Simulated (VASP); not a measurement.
Set up this calculation in VASP 6.6.1, as the native input.

```
Task                   : relaxation of cell and atoms
Functional             : PBE
Potentials or basis    : VASP PAW PBE potentials, release 64 (Ho_3, Ge_d, Bi_d), 4f in core
Cutoff                 : 500 eV
k mesh                 : 8 × 8 × 8
Occupations            : gaussian, width 0.1 eV
Spin                   : no spin polarisation
Dipole correction      : no
Further INCAR settings : ALGO = Normal; EDIFF = 1e-07; IBRION = 2; EDIFFG = -0.01; NSW = 100; ISIF = 3
```

The structure of HoGe4Bi lies in POSCAR:

```
HoGe4Bi
1.0
    0.0000000000      3.9534971400      3.9534971400
    3.9534971400      0.0000000000      3.9534971400
    3.9534971400      3.9534971400      0.0000000000
Ho Ge Bi
1 4 1
Direct
    0.2500000000      0.2500000000      0.2500000000
    0.6253180000      0.6253180000      0.6253180000
    0.6253180000      0.6253180000      0.1240460000
    0.6253180000      0.1240460000      0.6253180000
    0.1240460000      0.6253180000      0.6253180000
    0.0000000000      0.0000000000      0.0000000000
```

The cell was generated, and may not be a known phase.

The input as run:

INCAR

```
SYSTEM = HoGe4Bi
PREC = Accurate ; ENCUT = 500
EDIFF = 1E-7 ; ISMEAR = 0
SIGMA = 0.1 ; LREAL = .False.
LASPH = .True. ; NELM = 200
ALGO = Normal ; ISIF = 3
LWAVE = .False. ; LCHARG = .False.
GGA = PE ; IBRION = 2
NSW = 100 ; EDIFFG = -0.01
GGA_COMPAT = .False. ; NELMIN = 4
LMAXMIX = 6
```

KPOINTS

```
regular mesh
0
Gamma
  8 8 8
  0 0 0
```

Potentials or basis: VASP PAW PBE potentials, release 64 (Ho_3, Ge_d, Bi_d), 4f in core.

Run with:

```console
$ cat potpaw_PBE.64/Ho_3/POTCAR potpaw_PBE.64/Ge_d/POTCAR potpaw_PBE.64/Bi_d/POTCAR > POTCAR
$ mpirun -np 1 vasp_std > vasp.out
```

It gave:

```json
{"Relaxed volume": "21.80 Å³/atom", "Relaxed cell": "a = 5.697 Å, b = 5.697 Å, c = 5.697 Å, α = 60.00°, β = 60.00°, γ = 60.00°", "Space group after relaxing (to 0.1 Å)": "F-43m (No. 216)", "Energy gained by relaxing": "15.2 meV/atom", "Ionic steps": "5", "Pressure after relaxing": "0.0 GPa", "Largest force after relaxing": "0.008 eV/Å", "Band gap on the k mesh": "zero (bands 40 and 41 overlap by 1.03 eV)"}
```

Caveat: spin-orbit coupling is left out, which moves the levels of the heavy elements; the 4f electrons are frozen in the core, so they carry no moment and show no levels.

Wall time 12 min on 1 thread of Intel(R) Xeon(R) Platinum 8488C (Sapphire Rapids), with other jobs on the host, peak memory 0.36 GiB.
